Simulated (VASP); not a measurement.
Input of a VASP 6.6.1 run:

INCAR

```
SYSTEM = Sb
ALGO = Normal
DIPOL = 0.5 0.5 0.364
EDIFF = 1E-7
ENCUT = 520
GGA = PE
IDIPOL = 3
ISIF = 2
ISMEAR = 0
IVDW = 12
LASPH = .TRUE.
LCHARG = .FALSE.
LDIPOL = .TRUE.
LREAL = .FALSE.
LWAVE = .FALSE.
NBANDS = 18
NELM = 100
PREC = Accurate
SIGMA = 0.05
```

Contents of KPOINTS:

```
k-points
0
G
  9 9 1
  0 0 0
```

Contents of POSCAR:

```
Sb
1.0
    4.0686848921      0.0000000000      0.0000000000
   -2.0343424461      3.5235844766      0.0000000000
    0.0000000000      0.0000000000     20.8000277116
Sb
4
Direct
    0.3333333333      0.6666666667      0.2959334015
    0.6666666667      0.3333333333      0.2163458656
    0.8888888889      1.0000000000      0.5117537136
    0.5555555556      1.3333333333      0.4325448251
```

Potentials or basis: VASP PAW PBE potentials, release 64 (Sb).

Run with:

```console
$ cat potpaw_PBE.64/Sb/POTCAR > POTCAR
$ mpirun -np 1 vasp_std > vasp.out
```

Q: Predict the largest force.

A: 0.140 eV/Å.

Q: Estimate the dispersion energy per atom.

A: -0.331 eV.

Forces in eV/Å, atoms in the order of the input:
```
Sb  -0.103  0.041  0.085
Sb  -0.039  0.020 -0.075
Sb   0.057 -0.015  0.078
Sb   0.085 -0.046 -0.087
```

Caveat: the cell differs from its parent crystal (layers slid over each other, then relaxed in part).

Cost: the PBE+D3(BJ) single point behind this (4 atoms in its input) took 5.5 min on one MPI rank of virtual AMD Turin. The host was shared, so the time is rough.
